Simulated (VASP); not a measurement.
Input of a VASP 6.6.1 run:

The input INCAR:

```
PREC = Accurate
ENCUT = 600
EDIFF = 1E-8
ISMEAR = -1
SIGMA = 0.05
LREAL = False
LASPH = True
NELM = 80
ALGO = Normal
ISIF = 3
LWAVE = False
LCHARG = True
GGA = PS
IBRION = 6
NFREE = 2
POTIM = 0.015
NSW = 1
```

KPOINTS

```
regular mesh
0
Gamma
  7 7 7
```

Contents of POSCAR:

```
I
1.0
    0.0000000000      2.3656004428      3.9098401324
    2.1922454667      0.0000000000      3.9098401324
    2.1922454667      2.3656004428      0.0000000000
I
1
Direct
    0.0000000000      0.0000000000      0.0000000000
```

Potentials or basis: VASP PAW PBE potentials, release 64 (I).

Run with:

```sh
$ cat potpaw_PBE.64/I/POTCAR > POTCAR
$ mpirun -np 1 vasp_std > vasp.out
```

(1) Predict the Voigt bulk modulus.

Answers

(1) 23 GPa.

Note on the elastic constants: the pressures along x, y and z are −1.5, −2.0 and −0.31 GPa, from the first "in kB" line of OUTCAR. VASP's IBRION = 6 tables leave the pressure out of the nine constants of the upper-left block (C11, C12, …, C33). This is a convention, and it matters only for a stressed cell: the moduli and the test of stability need the slopes of stress against strain, which include it. So each of those nine had the mean of the pressures along its two axes added, and the others, such as C44, are unchanged. For a stress that isn't hydrostatic this is approximate, and the constants may still be off by about 1.7 GPa. That makes C11 51 GPa in place of 52, and the Voigt bulk modulus 23 GPa in place of 24.

Caveat: the cell is under stress, which shifts elastic constants; the PAW data sets were made with another functional, which shifts forces and pressure a little.

The PBEsol elastic-constant run behind this took 10 min of wall time on one MPI rank of Intel Xeon 8259CL. The host was shared with other jobs, which can slow a run.
